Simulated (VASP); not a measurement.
# CmAs (Fm-3m) in VASP: single point with PBE

Aim: the single point of CmAs with PBE.

Program: VASP 6.6.1. These are calculated values, not measurements. Logs are shortened: lines on timing, memory, paths and dates and some standing lists are left out, and cuts for length are marked.

## 1. The cell of the first run

Symmetry: Fm-3m, No. 225, cubic system. Conventional cell: a = 5.901 Å, b = 5.901 Å, c = 5.901 Å, α = 90.00°, β = 90.00°, γ = 90.00°. Within 3.9 Å of Cm (site symmetry m-3m) lie 6 As at 2.95 Å. Within 3.9 Å of As (site symmetry m-3m) lie 6 Cm at 2.95 Å.

## 2. Single point, PBE, collinear spin

INCAR

```
SYSTEM = CmAs
PREC = Accurate ; ENCUT = 520
EDIFF = 1E-6 ; ISMEAR = 0
SIGMA = 0.05 ; LREAL = .FALSE.
LASPH = .TRUE. ; NELM = 150
ALGO = Normal ; ISIF = 2
LWAVE = .FALSE. ; LCHARG = .FALSE.
ISPIN = 2 ; MAGMOM = 7 0
LORBIT = 11 ; LMAXMIX = 6
GGA = PE ; NBANDS = 22
```

KPOINTS

```
Automatic mesh
0
G
  8 8 8
  0 0 0
```

POSCAR

```
CmAs
1.0
    0.0000000000      2.9504988144      2.9504988144
    2.9504988144      0.0000000000      2.9504988144
    2.9504988144      2.9504988144      0.0000000000
Cm As
1 1
Direct
    0.5000000000      0.5000000000      0.5000000000
    0.0000000000      0.0000000000      0.0000000000
```

Potentials or basis: VASP PAW PBE potentials, release 64 (Cm, As).

Run with:

```sh
$ cat potpaw_PBE.64/Cm/POTCAR potpaw_PBE.64/As/POTCAR > POTCAR
$ mpirun -np 1 vasp_std > vasp.out
```

OUTCAR:

```text
SYSTEM = CmAs
   PREC = Accurate
   ENCUT = 520
   EDIFF = 1E-6
   ISMEAR = 0
   LREAL = .FALSE.
   LASPH = .TRUE.
   NELM = 150
   ISIF = 2
   ISPIN = 2
   LORBIT = 11
   GGA = PE

 ion  position               nearest neighbor table
   1  0.500  0.500  0.500-   2 2.95   2 2.95   2 2.95   2 2.95   2 2.95   2 2.95
   2  0.000  0.000  0.000-   1 2.95   1 2.95   1 2.95   1 2.95   1 2.95   1 2.95

  LATTYP: Found a face centered cubic cell.
 ALAT       =     5.9009976288

  Lattice vectors:

 A1 = (   0.0000000000,   2.9504988144,   2.9504988144)
 A2 = (   2.9504988144,   0.0000000000,   2.9504988144)
 A3 = (   2.9504988144,   2.9504988144,   0.0000000000)

Analysis of symmetry for initial positions (statically):
=====================================================================
 Subroutine PRICEL returns:
 Original cell was already a primitive cell.

 Routine SETGRP: Setting up the symmetry group for a
 face centered cubic supercell.

 Subroutine GETGRP returns: Found 48 space group operations
 (whereof 48 operations were pure point group operations)
 out of a pool of 48 trial point group operations.

The static configuration has the point symmetry O_h .

Analysis of symmetry for dynamics (positions and initial velocities):
=====================================================================
 Subroutine PRICEL returns:
 Original cell was already a primitive cell.

 Routine SETGRP: Setting up the symmetry group for a
 face centered cubic supercell.

 Subroutine GETGRP returns: Found 48 space group operations
 (whereof 48 operations were pure point group operations)
 out of a pool of 48 trial point group operations.

The dynamic configuration has the point symmetry O_h .

Analysis of structural, dynamic, and magnetic symmetry:
=====================================================================
 Subroutine PRICEL returns:
 Original cell was already a primitive cell.

 Routine SETGRP: Setting up the symmetry group for a
 face centered cubic supercell.

 Subroutine GETGRP returns: Found 48 space group operations
 (whereof 48 operations were pure point group operations)
 out of a pool of 48 trial point group operations.

The overall configuration has the point symmetry O_h .

 Subroutine INISYM returns: Found 48 space group operations
 (whereof 48 operations are pure point group operations),
[... 105 lines left out ...]
   TEBEG  =    0.0;   TEEND  =   0.0 temperature during run
   PSTRESS=    0.0 pullay stress
   NELECT =      23.0000    total number of electrons
   NUPDOWN=      -1.0000    fix difference up-down
   EMIN   =  10.00;   EMAX   =-10.00  energy-range for DOS
[... 5 lines left out ...]
     AMIX     =   0.40;   BMIX     =  1.00
     AMIX_MAG =   1.60;   BMIX_MAG =  1.00
  volume/ion in A,a.u.               =      25.69       173.33
  Fermi-wavevector in a.u.,A,eV,Ry     =   1.252407  2.366705 21.341040  1.568522
  Thomas-Fermi vector in A             =   2.386308
   LORBIT       =     11    0 simple, 1 ext, 2 COOP (PROOUT), +10 PAW based schemes
   GGA     = PE    functional components
   LHFCALC =     F    Hartree Fock is set to
   AEXX    =    0.0000 exact exchange contribution
   IVDW    =     0    specifies the selected vdW correction
   LEPSILON=     F    determine dielectric tensor
   LRPA    =     F    only Hartree local field effects (RPA)
 spin polarized calculation
 Gauss-broadening in eV      SIGMA  =   0.05
  energy-cutoff  :      520.00
  volume of cell :       51.37
 maximum number of plane-waves:      1411
   NGX = 15   NGY = 15   NGZ = 15

 number of electron      23.0000001 magnetization       6.9736319

 Free energy of the ion-electron system (eV)
  ---------------------------------------------------
  ext. energy  EPLUGINS =         0.00000000
  ---------------------------------------------------
  free energy    TOTEN  =       -25.06459598 eV

  energy without entropy =      -25.06401961  energy(sigma->0) =      -25.06430779

 E-fermi :   7.4882     XC(G=0): -10.5358

 val. band max:        7.4778514035   @ k =   0.3750   0.3750   0.0000
 cond. band min:       7.5075495562   @ k =   0.5000   0.5000   0.0000
 fundamental gap:      0.0296981527
 Fermi energy:         7.4881818979

 spin component 1

 k-point     1 :       0.0000    0.0000    0.0000
  band No.  band energies     occupation
      1     -44.3682      1.00000
      2     -14.0863      1.00000
      3     -14.0863      1.00000
      4     -14.0863      1.00000
      5      -3.7003      1.00000
      6       4.4257      1.00000
[... 589 lines left out ...]
     21      14.9286      0.00000
     22      17.0436      0.00000

 [... further k-points ...]

 spin component 2

 k-point     1 :       0.0000    0.0000    0.0000
  band No.  band energies     occupation
      1     -40.6587      1.00000
      2     -11.3729      1.00000
      3     -11.3729      1.00000
      4     -11.3729      1.00000
      5      -3.6381      1.00000
      6       6.7288      1.00000
[... 589 lines left out ...]
     21      15.9342      0.00000
     22      17.9020      0.00000

 [... further k-points ...]
[... 5 lines left out ...]
  --------------------------------------------------------------------------------------
  -------------------------------------------------------------------------------------
  Total        0.1486546      0.1486546      0.1486546      0.0000000      0.0000000      0.0000000
  in kB        4.6363122      4.6363122      4.6363122      0.0000000      0.0000000      0.0000000
  external PRESSURE =       4.6363122 kB  Pullay stress =       0.0000000 kB

 VOLUME and BASIS-vectors are now :
 -----------------------------------------------------------------------------
  energy-cutoff  :      520.00
  volume of cell :       51.37
      direct lattice vectors                 reciprocal lattice vectors
     0.000000000  2.950498814  2.950498814    -0.169462871  0.169462871  0.169462871
     2.950498814  0.000000000  2.950498814     0.169462871 -0.169462871  0.169462871
     2.950498814  2.950498814  0.000000000     0.169462871  0.169462871 -0.169462871

 POSITION                                       TOTAL-FORCE (eV/Angst)
 -----------------------------------------------------------------------------------
      2.95050      2.95050      2.95050         0.000000      0.000000     -0.000000
      0.00000      0.00000      0.00000        -0.000000     -0.000000      0.000000
 -----------------------------------------------------------------------------------
    total drift:                               -0.000000     -0.000000      0.000000

  FREE ENERGIE OF THE ION-ELECTRON SYSTEM (eV)
  ---------------------------------------------------
  free  energy   TOTEN  =       -25.0645959774 eV

  energy  without entropy=      -25.0640196099  energy(sigma->0) =      -25.06430779

 total charge

# of ion       s       p       d       f       tot
--------------------------------------------------
    1        2.154   6.261   0.739   6.983  16.136
    2        1.209   1.638   0.019   0.000   2.866
--------------------------------------------------
tot          3.363   7.898   0.758   6.983  19.002

 magnetization (x)

# of ion       s       p       d       f       tot
--------------------------------------------------
    1        0.020  -0.104   0.168   6.658   6.741
    2       -0.011  -0.090   0.009   0.000  -0.091
--------------------------------------------------
tot          0.009  -0.194   0.177   6.658   6.650
```

OSZICAR:

```text
N       E                     dE             d eps       ncg     rms          rms(c)
DAV:   1     0.158125618408E+03    0.15813E+03   -0.10605E+04  2568   0.131E+03
DAV:   2    -0.157125569380E+01   -0.15970E+03   -0.14955E+03  2926   0.268E+02
[... 15 lines left out ...]
DAV:  18    -0.250646468439E+02    0.45262E-02   -0.11130E-02  3294   0.138E+00    0.497E-01
DAV:  19    -0.250646919508E+02   -0.45107E-04   -0.21236E-03  4082   0.324E-01    0.174E-01
DAV:  20    -0.250645988188E+02    0.93132E-04   -0.20012E-04  3460   0.186E-01    0.603E-02
DAV:  21    -0.250645973695E+02    0.14493E-05   -0.47466E-05  3606   0.478E-02    0.341E-02
DAV:  22    -0.250645950628E+02    0.23067E-05   -0.91983E-06  3296   0.408E-02    0.939E-03
DAV:  23    -0.250645959774E+02   -0.91455E-06   -0.30355E-06  2990   0.149E-02
   1 F= -.25064596E+02 E0= -.25064308E+02  d E =-.576368E-03  mag=     6.9736
```

Run time: 46 s. Hardware: 1 thread of Intel Xeon 6975P-C (Granite Rapids), shared host; peak memory 0.25 GiB.

Results:

```yaml
Free_energy: -25.0646 eV
Pressure: 0.5 GPa
Band_gap_on_the_k_mesh: zero (filled and empty bands overlap)
Net_moment: 6.97 μB per cell
Site_moments: Cm +6.74; As -0.09 μB
Valence_electrons_inside_the_program's_atomic_spheres: Cm 16.14; As 2.87
```

Levels at points of the mesh, in eV from the Fermi level:
Spin up:
| k point | band 13 | band 14 | band 15 | band 16 | band 17 | band 18 |
| --- | --- | --- | --- | --- | --- | --- |
| (0.00, 0.00, 0.00) | 0.99 | 0.99 | 0.99 | 1.15 | 1.15 | 1.15 |
| (0.50, 0.00, 0.00) | -2.48 | -2.39 | -2.39 | 3.82 | 3.82 | 3.89 |
| (0.50, 0.50, 0.00) | -2.31 | -0.99 | 0.02 | 0.02 | 2.85 | 3.31 |
Spin down:
```
           k point  band 4  band 5  band 6  band 7  band 8  band 9  band 10  band 11  band 12  band 13
(0.00, 0.00, 0.00)  -18.86  -11.13   -0.76   -0.76   -0.76    0.95     1.44     1.44     1.44     1.98
(0.50, 0.00, 0.00)  -18.89   -9.32   -4.47   -2.09   -2.09    0.90     1.07     1.07     1.30     1.30
(0.50, 0.50, 0.00)  -19.00  -10.26   -1.94   -0.98   -0.98   -0.18     1.16     1.19     1.26     1.26
```

Caveat: the magnetic or orbital state may not be the lowest; spin-orbit coupling is left out, which moves the levels of the heavy elements.

The gap in the log of VASP goes by the Fermi energy; the results here count the filled bands.